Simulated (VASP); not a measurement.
# Ag2O (Pn-3m) in VASP: a series of runs

Ag2O is run at these levels: PBE; tasks: single point.

Program: VASP 6.6.1. These are calculated values, not measurements. Logs are shortened: lines on timing, memory, paths and dates and some standing lists are left out, and cuts for length are marked.

**1. The cell of the first run**

The structure is cubic, space group Pn-3m (No. 224). Conventional cell: a = 4.812 Å, b = 4.812 Å, c = 4.812 Å, α = 90.00°, β = 90.00°, γ = 90.00°. Within 2.8 Å of Ag (site symmetry -3m) lie 2 O at 2.08 Å. Within 2.8 Å of O (site symmetry -43m) lie 4 Ag at 2.08 Å.

**2. Single point, PBE**

INCAR reads:

```
ALGO     = Normal         # electronic algorithm
EDIFF    = 1E-6           # SCF threshold, eV
ENCUT    = 600            # plane-wave cutoff, eV
GGA      = PE             # functional
GGA_COMPAT= False        
ISIF     = 2              # what is computed and relaxed
ISMEAR   = -1             # smearing method
LASPH    = True           # aspherical terms in the spheres
LCHARG   = False          # write CHGCAR
LREAL    = False          # projectors in reciprocal space
LWAVE    = False          # write WAVECAR
NBANDS   = 37             # bands
NELM     = 120            # most SCF steps
PREC     = Accurate       # precision mode
SIGMA    = 0.02           # smearing width, eV
```

KPOINTS reads:

```
k-points
0
Gamma
  4 4 4
```

POSCAR reads:

```
Ag2O
1.0
    4.8121368423      0.0000000000      0.0000000000
    0.0000000000      4.8121368423      0.0000000000
    0.0000000000      0.0000000000      4.8121368423
Ag O
4 2
Direct
    0.2500000000      0.2500000000      0.2500000000
    0.2500000000      0.7500000000      0.7500000000
    0.7500000000      0.7500000000      0.2500000000
    0.7500000000      0.2500000000      0.7500000000
    0.0000000000      0.0000000000      0.0000000000
    0.5000000000      0.5000000000      0.5000000000
```

Potentials or basis: VASP PAW PBE potentials, release 64 (Ag, O).

Run with:

```bash
cat potpaw_PBE.64/Ag/POTCAR potpaw_PBE.64/O/POTCAR > POTCAR
mpirun -np 1 vasp_std > vasp.out
```

OUTCAR:

```text
EDIFF = 1E-6
   ENCUT = 600
   GGA = PE
   ISIF = 2
   ISMEAR = -1
   LASPH = True
   LREAL = False
   NELM = 120
   PREC = Accurate

 ion  position               nearest neighbor table
   1  0.250  0.250  0.250-   5 2.08   6 2.08   4 3.40   2 3.40   3 3.40   2 3.40   4 3.40   2 3.40
                             3 3.40   2 3.40   3 3.40   4 3.40   4 3.40   3 3.40
   2  0.250  0.750  0.750-   5 2.08   6 2.08   4 3.40   1 3.40   3 3.40   1 3.40   3 3.40   1 3.40
                             4 3.40   1 3.40   3 3.40   4 3.40   3 3.40   4 3.40
   3  0.750  0.750  0.250-   5 2.08   6 2.08   4 3.40   1 3.40   2 3.40   2 3.40   4 3.40   1 3.40
                             4 3.40   4 3.40   1 3.40   2 3.40   2 3.40   1 3.40
   4  0.750  0.250  0.750-   5 2.08   6 2.08   3 3.40   1 3.40   2 3.40   1 3.40   3 3.40   2 3.40
                             3 3.40   3 3.40   1 3.40   2 3.40   1 3.40   2 3.40
   5  0.000  0.000  0.000-   1 2.08   2 2.08   3 2.08   4 2.08
   6  0.500  0.500  0.500-   1 2.08   2 2.08   3 2.08   4 2.08

  LATTYP: Found a simple cubic cell.
 ALAT       =     4.8121368423

  Lattice vectors:

 A1 = (   4.8121368423,   0.0000000000,   0.0000000000)
 A2 = (   0.0000000000,   4.8121368423,   0.0000000000)
 A3 = (   0.0000000000,   0.0000000000,   4.8121368423)

Analysis of symmetry for initial positions (statically):
=====================================================================
 Subroutine PRICEL returns:
 Original cell was already a primitive cell.

 Routine SETGRP: Setting up the symmetry group for a
 simple cubic supercell.

 Subroutine GETGRP returns: Found 48 space group operations
 (whereof 24 operations were pure point group operations)
 out of a pool of 48 trial point group operations.

The static configuration has the point symmetry T_d .
 The point group associated with its full space group is O_h .

Analysis of symmetry for dynamics (positions and initial velocities):
=====================================================================
 Subroutine PRICEL returns:
 Original cell was already a primitive cell.

 Routine SETGRP: Setting up the symmetry group for a
 simple cubic supercell.

 Subroutine GETGRP returns: Found 48 space group operations
 (whereof 24 operations were pure point group operations)
 out of a pool of 48 trial point group operations.

The dynamic configuration has the point symmetry T_d .
 The point group associated with its full space group is O_h .

 Subroutine INISYM returns: Found 48 space group operations
 (whereof 24 operations are pure point group operations),
 and found     1 'primitive' translations

----------------------------------------------------------------------------------------

                                     Primitive cell

  volume of cell :     111.4330

  direct lattice vectors                    reciprocal lattice vectors
     4.812136842  0.000000000  0.000000000     0.207807889  0.000000000  0.000000000
     0.000000000  4.812136842  0.000000000     0.000000000  0.207807889  0.000000000
     0.000000000  0.000000000  4.812136842     0.000000000  0.000000000  0.207807889

  length of vectors
     4.812136842  4.812136842  4.812136842     0.207807889  0.207807889  0.207807889

  position of ions in fractional coordinates (direct lattice)
     0.250000000  0.250000000  0.250000000
     0.250000000  0.750000000  0.750000000
     0.750000000  0.750000000  0.250000000
     0.750000000  0.250000000  0.750000000
     0.000000000  0.000000000  0.000000000
     0.500000000  0.500000000  0.500000000

  ion indices of the primitive-cell ions
   primitive index   ion index
                 1           1
                 2           2
                 3           3
                 4           4
                 5           5
                 6           6

----------------------------------------------------------------------------------------

 KPOINTS: k-points

Automatic generation of k-mesh.
 Grid dimensions read from file:
 generate k-points for:    4    4    4

 Generating k-lattice:

  Cartesian coordinates                     Fractional coordinates (reciprocal lattice)
     0.051951972  0.000000000  0.000000000     0.250000000  0.000000000  0.000000000
     0.000000000  0.051951972  0.000000000     0.000000000  0.250000000  0.000000000
     0.000000000  0.000000000  0.051951972     0.000000000  0.000000000  0.250000000

  Length of vectors
     0.051951972  0.051951972  0.051951972

  Shift w.r.t. Gamma in fractional coordinates (k-lattice)
     0.000000000  0.000000000  0.000000000

 Subroutine IBZKPT returns following result:
 ===========================================

 Found     10 irreducible k-points:

 Following reciprocal coordinates:
            Coordinates               Weight
  0.000000  0.000000  0.000000      1.000000
  0.250000  0.000000  0.000000      6.000000
  0.500000  0.000000  0.000000      3.000000
  0.250000  0.250000  0.000000     12.000000
  0.500000  0.250000  0.000000     12.000000
  0.500000  0.500000  0.000000      3.000000
  0.250000  0.250000  0.250000      8.000000
  0.500000  0.250000  0.250000     12.000000
  0.500000  0.500000  0.250000      6.000000
  0.500000  0.500000  0.500000      1.000000
   k-points           NKPTS =     10   k-points in BZ     NKDIM =     10   number of bands    NBANDS=     37
   number of dos      NEDOS =    301   number of ions     NIONS =      6
   total plane-waves  NPLWV =  64000
   dimension x,y,z NGX =    40 NGY =   40 NGZ =   40
   dimension x,y,z NGXF=    80 NGYF=   80 NGZF=   80
   ions per type =               4   2
   NGX,Y,Z   is equivalent  to a cutoff of  13.82, 13.82, 13.82 a.u.
   NGXF,Y,Z  is equivalent  to a cutoff of  27.64, 27.64, 27.64 a.u.
 SYSTEM =  unknown system
   PREC   = accura    normal or accurate (medium, high low for compatibility)
   ISTART =      0    job   : 0-new  1-cont  2-samecut
   ICHARG =      2    charge: 1-file 2-atom 10-const
   ISPIN  =      1    spin polarized calculation?
   LNONCOLLINEAR =      F non collinear calculations
   LSORBIT =      F    spin-orbit coupling
   LASPH  =      T    aspherical Exc in radial PAW
   ENCUT  =  600.0 eV  44.10 Ry    6.64 a.u.   9.61  9.61  9.61*2*pi/ulx,y,z
   NELM   =    120;   NELMIN=  2; NELMDL= -5     # of ELM steps
   EDIFF  = 0.1E-05   stopping-criterion for ELM
   LREAL  =      F    real-space projection
   EDIFFG = 0.1E-04   stopping-criterion for IOM
   NSW    =      0    number of steps for IOM
   IBRION =     -1    ionic relax: 0-MD 1-quasi-New 2-CG
   NFREE  =      0    steps in history (QN), initial steepest desc. (CG)
   ISIF   =      2    stress and relaxation
   ISYM   =      2    0-nonsym 1-usesym 2-fastsym
   POTIM  = 0.5000    time-step for ionic-motion
   TEBEG  =    0.0;   TEEND  =   0.0 temperature during run
   PSTRESS=    0.0 pullay stress
   NELECT =      56.0000    total number of electrons
   NUPDOWN=      -1.0000    fix difference up-down
   EMIN   =  10.00;   EMAX   =-10.00  energy-range for DOS
   EFERMI =   0.00;   METHOD = LEGACY
   ISMEAR =    -1;   SIGMA  =   0.02  broadening in eV -4-tet -1-fermi 0-gaus
   EFERMI_NEDOS =   21; number of points for ismear=-14 and -15
   IALGO  =     38    algorithm
   IMIX   =      4    mixing-type and parameters
     AMIX     =   0.40;   BMIX     =  1.00
     AMIX_MAG =   1.60;   BMIX_MAG =  1.00
  volume/ion in A,a.u.               =      18.57       125.33
  Fermi-wavevector in a.u.,A,eV,Ry     =   1.301566  2.459603 23.049278  1.694074
  Thomas-Fermi vector in A             =   2.432691
   LORBIT       =      0    0 simple, 1 ext, 2 COOP (PROOUT), +10 PAW based schemes
   GGA     = PE    functional components
   LHFCALC =     F    Hartree Fock is set to
   AEXX    =    0.0000 exact exchange contribution
   IVDW    =     0    specifies the selected vdW correction
   LEPSILON=     F    determine dielectric tensor
   LRPA    =     F    only Hartree local field effects (RPA)
 non-spin polarized calculation
  energy-cutoff  :      600.00
  volume of cell :      111.43
 maximum number of plane-waves:      3764
 NGX is ok and might be reduce to    40

 number of electron      55.9999978 magnetization

 Free energy of the ion-electron system (eV)
  ---------------------------------------------------
  ext. energy  EPLUGINS =         0.00000000
  ---------------------------------------------------
  free energy    TOTEN  =       -21.46132095 eV

  energy without entropy =      -21.46002866  energy(sigma->0) =      -21.46067480

 E-fermi :   4.0009     XC(G=0): -10.2145

 val. band max:        3.9856647726   @ k =   0.0000   0.0000   0.0000
 cond. band min:       4.6370859531   @ k =   0.2500   0.0000   0.0000
 fundamental gap:      0.6514211805
 Fermi energy:         4.0008684199

 k-point     1 :       0.0000    0.0000    0.0000
  band No.  band energies     occupation
      1     -14.4133      2.00000
      2     -13.8318      2.00000
      3      -2.3552      2.00000
      4      -2.3552      2.00000
      5      -2.3552      2.00000
      6      -0.2709      2.00000
[... 29 lines left out ...]
     36      12.6145      0.00000
     37      12.6145      0.00000

 k-point     2 :       0.2500    0.0000    0.0000
  band No.  band energies     occupation
      1     -14.3314      2.00000
      2     -13.9205      2.00000
      3      -2.1675      2.00000
      4      -2.1675      2.00000
      5      -2.0877      2.00000
      6      -0.4266      2.00000
[... 29 lines left out ...]
     36      12.0212      0.00000
     37      12.0212      0.00000

 k-point     3 :       0.5000    0.0000    0.0000
  band No.  band energies     occupation
      1     -14.1294      2.00000
      2     -14.1294      2.00000
      3      -1.8639      2.00000
      4      -1.8639      2.00000
      5      -1.3600      2.00000
      6      -1.3600      2.00000
[... 29 lines left out ...]
     36      11.5890      0.00000
     37      12.3724      0.00000
[... 201 lines left out ...]
 k-point     9 :       0.5000    0.5000    0.2500
  band No.  band energies     occupation
      1     -14.2962      2.00000
      2     -13.9391      2.00000
      3      -2.1397      2.00000
      4      -2.1397      2.00000
      5      -1.9694      2.00000
      6      -0.5305      2.00000
[... 29 lines left out ...]
     36      11.4979      0.00000
     37      14.7685      0.00000

 k-point    10 :       0.5000    0.5000    0.5000
  band No.  band energies     occupation
      1     -14.3642      2.00000
      2     -13.8581      2.00000
      3      -2.2267      2.00000
      4      -2.2267      2.00000
      5      -2.2267      2.00000
      6       0.0504      2.00000
[... 29 lines left out ...]
     36       9.8694      0.00000
     37      16.6057      0.00000

------------------------ aborting loop because EDIFF is reached ----------------------------------------

  FORCE on cell =-STRESS in cart. coord.  units (eV):
  Direction    XX          YY          ZZ          XY          YZ          ZX
  --------------------------------------------------------------------------------------
  -------------------------------------------------------------------------------------
  Total       -0.0461302     -0.0461302     -0.0461302      0.0000000      0.0000000      0.0000000
  in kB       -0.6632578     -0.6632578     -0.6632578      0.0000000      0.0000000      0.0000000
  external PRESSURE =      -0.6632578 kB  Pullay stress =       0.0000000 kB

 VOLUME and BASIS-vectors are now :
 -----------------------------------------------------------------------------
  energy-cutoff  :      600.00
  volume of cell :      111.43
      direct lattice vectors                 reciprocal lattice vectors
     4.812136842  0.000000000  0.000000000     0.207807889  0.000000000  0.000000000
     0.000000000  4.812136842  0.000000000     0.000000000  0.207807889  0.000000000
     0.000000000  0.000000000  4.812136842     0.000000000  0.000000000  0.207807889

 POSITION                                       TOTAL-FORCE (eV/Angst)
 -----------------------------------------------------------------------------------
      1.20303      1.20303      1.20303        -0.000000      0.000000     -0.000000
      1.20303      3.60910      3.60910         0.000000      0.000000      0.000000
      3.60910      3.60910      1.20303         0.000000     -0.000000     -0.000000
      3.60910      1.20303      3.60910        -0.000000      0.000000     -0.000000
      0.00000      0.00000      0.00000         0.000000     -0.000000      0.000000
      2.40607      2.40607      2.40607         0.000000     -0.000000      0.000000
 -----------------------------------------------------------------------------------
    total drift:                                0.000000      0.000000     -0.000000

  FREE ENERGIE OF THE ION-ELECTRON SYSTEM (eV)
  ---------------------------------------------------
  free  energy   TOTEN  =       -21.4613209484 eV

  energy  without entropy=      -21.4600286577  energy(sigma->0) =      -21.46067480
```

It took 45 s on 1 thread of Intel Xeon 6975P-C (Granite Rapids), shared host; peak memory 0.24 GiB.

Results:

```yaml
Free_energy: -21.4613 eV
Pressure: -0.1 GPa
Band_gap_on_the_k_mesh: zero (filled and empty bands touch)
```

Caveat: semilocal functionals underestimate gaps, and a narrow one can read as zero.

**3. Single point, PBE (19.13 Å³/atom)**

This run uses another cell than the first one, of 19.13 Å³/atom.

INCAR reads:

```
ALGO = Normal
EDIFF = 1E-6
ENCUT = 600
GGA = PE
GGA_COMPAT = F
ISIF = 2
ISMEAR = -1
LASPH = T
LCHARG = F
LREAL = F
LWAVE = F
NBANDS = 37
NELM = 120
PREC = Accurate
SIGMA = 0.02
```

KPOINTS is that of step 2.

POSCAR, as its differences from that of step 2:

```diff
@@ -2,5 +2,5 @@
 1.0
-    4.8121368423      0.0000000000      0.0000000000
-    0.0000000000      4.8121368423      0.0000000000
-    0.0000000000      0.0000000000      4.8121368423
+    4.8597848603      0.0000000000      0.0000000000
+    0.0000000000      4.8597848603      0.0000000000
+    0.0000000000      0.0000000000      4.8597848603
 Ag O
```

Potentials or basis: VASP PAW PBE potentials, release 64 (Ag, O).

Run with:

```bash
cat potpaw_PBE.64/Ag/POTCAR potpaw_PBE.64/O/POTCAR > POTCAR
mpirun -np 1 vasp_std > vasp.out
```

Run time: 46 s. Hardware: 1 thread of Intel Xeon 6975P-C (Granite Rapids), shared host; peak memory 0.25 GiB.

Results (log left out):

```yaml
Free_energy: -21.4426 eV
Pressure: -2.0 GPa
Band_gap_on_the_k_mesh: zero (filled and empty bands touch)
```

Levels at points of the mesh, in eV from the Fermi level:
```
           k point  band 26  band 27  band 28  band 29  band 30  band 31
(0.00, 0.00, 0.00)    -0.10    -0.01    -0.01    -0.01     2.33     2.33
(0.50, 0.00, 0.00)    -1.43    -0.42    -0.42     1.98     1.98     4.80
(0.50, 0.50, 0.00)    -1.44    -0.73    -0.73     2.12     2.12     3.65
(0.50, 0.50, 0.50)    -0.63    -0.63    -0.63     2.81     2.81     2.81
```

Caveat: semilocal functionals underestimate gaps, and a narrow one can read as zero.

The gap in the log of VASP goes by the Fermi energy; the results here count the filled bands.